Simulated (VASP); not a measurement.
Ho2O:

```
CELL_PARAMETERS angstrom
0.00000 3.35524 5.26667
3.27209 0.00000 5.26667
3.27209 3.35524 0.00000
ATOMIC_POSITIONS crystal
Ho 0.26485 0.26485 0.73515
Ho 0.73515 0.73515 0.26485
Ho 0.51485 0.51485 0.98515
Ho 0.98515 0.98515 0.51485
O 0.50000 0.50000 0.50000
O 0.75000 0.75000 0.75000
```

The cell was built from a structure type or drawn by symmetry, and may not be a known phase.

| Item | Value |
| --- | --- |
| Program | VASP 6.6.1 |
| Task | relaxation of cell and atoms |
| Functional | PBE |
| Potentials or basis | VASP PAW PBE potentials, release 64 (Ho_3, O), 4f in core |
| Cutoff | 600 eV |
| k mesh | 4 × 4 × 4 |
| Occupations | gaussian, width 0.1 eV |
| Spin | no spin polarisation |

At the start: pressure 2.1 GPa; volume 19.27 Å³/atom.

Question: How do energy, volume and symmetry change on relaxing?

Answer: Over 4 steps the energy falls by 5.4 meV/atom and the volume is 19.70 Å³/atom (+2.2 %); space group Fddd (No. 70, to 0.1 Å) before, I4_1/amd (No. 141, to 0.1 Å).

Step by step:
```csv
step,energy change (eV),largest force (eV/Å),pressure (GPa),volume (Å³)
1,0.0000,0.0375,2.09,115.64
2,-0.0238,0.0094,-1.36,119.89
3,-0.0284,0.0041,-0.43,118.66
4,-0.0326,0.0119,-0.06,118.20
```

Final structure:
```
Ho O
1.0
     0.00000    3.34812    5.28139
     3.34234    0.00000    5.28139
     3.34234    3.34812    0.00000
Ho O
4 2
Direct
  0.26469 0.26469 0.73531
  0.73531 0.73531 0.26469
  0.51469 0.51469 0.98531
  0.98531 0.98531 0.51469
  0.50000 0.50000 0.50000
  0.75000 0.75000 0.75000
```

Caveat: the k points lie up to 0.36 Å⁻¹ apart in the final cell, too coarse for converged energies and pressures of a metal; the run has no spin polarisation.

The PBE cell relaxation behind this (6 atoms in its input) took 2.8 min on one MPI rank of Intel Xeon 6975P-C (Granite Rapids). The command was `mpirun -np 1 vasp_std > vasp.out`. The host was shared with other jobs.
